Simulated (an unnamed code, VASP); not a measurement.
Ta4O in VASP and in the unnamed code

```
Ta O
1.0
     3.25750    0.00000    0.00000
     0.00000    3.25750    0.00000
     0.00000    0.00000    7.40934
Ta O
4 1
Direct
  0.00000 0.00000 0.50000
  0.50000 0.50000 0.78316
  0.50000 0.50000 0.21684
  0.00000 0.00000 0.00000
  0.50000 0.50000 0.50000
```

Alike in both runs: task single point; functional PBEsol; k mesh 12 × 12 × 6; occupations gaussian, width 0.3 eV; no spin polarisation.

```csv
,VASP,unnamed code
version,VASP 6.6.1,unnamed code
potentials or method,"VASP PAW PBE potentials, release 64 (Ta_pv, O)","scalar-relativistic, plane waves, PAW"
plane-wave cutoff (eV),520,420
valence electrons in the cell,50,58
```

```csv
,VASP,unnamed code,unnamed code less VASP
gap on the k mesh at the Fermi level (eV),none,none,-
pressure (GPa),-7.7,-8.0,-0.28
"traceless stress, the component that is largest in VASP (GPa)",-0.22,-0.35,-0.123
rms of the force components (eV/Å),0.023,0.035,+0.0128
```

VASP's potentials were made for PBE, not for PBEsol. Atom by atom the forces differ by 0.013 eV/Å (rms over components). A gap of «none» marks a metal or a gap that the smearing closes. VASP's potentials hold 50 valence electrons a cell and the unnamed code's 58, so a difference there can come from the potentials and not from the codes.

Neither program's run includes spin-orbit coupling.

How long it took:

|  | VASP | unnamed code |
| --- | --- | --- |
| wall time | not given | 16 s |
| run on | 1 core | 1 thread |
| processor | AMD EPYC 9R45 (Zen 5) | Arm Neoverse V1 |
| launch command | `mpirun -np 1 vasp_std > vasp.out` | `dft run input.yaml --threads 1 --pin off --max-ram 2560MiB --backend cpu --events-out ev --progress --plain --runs-dir out` |

Each time is that of a single run on a host shared with other jobs, which can slow it. A run may also have computed things that aren't shown. The unnamed code was a development build. These times show the scale of the cost.
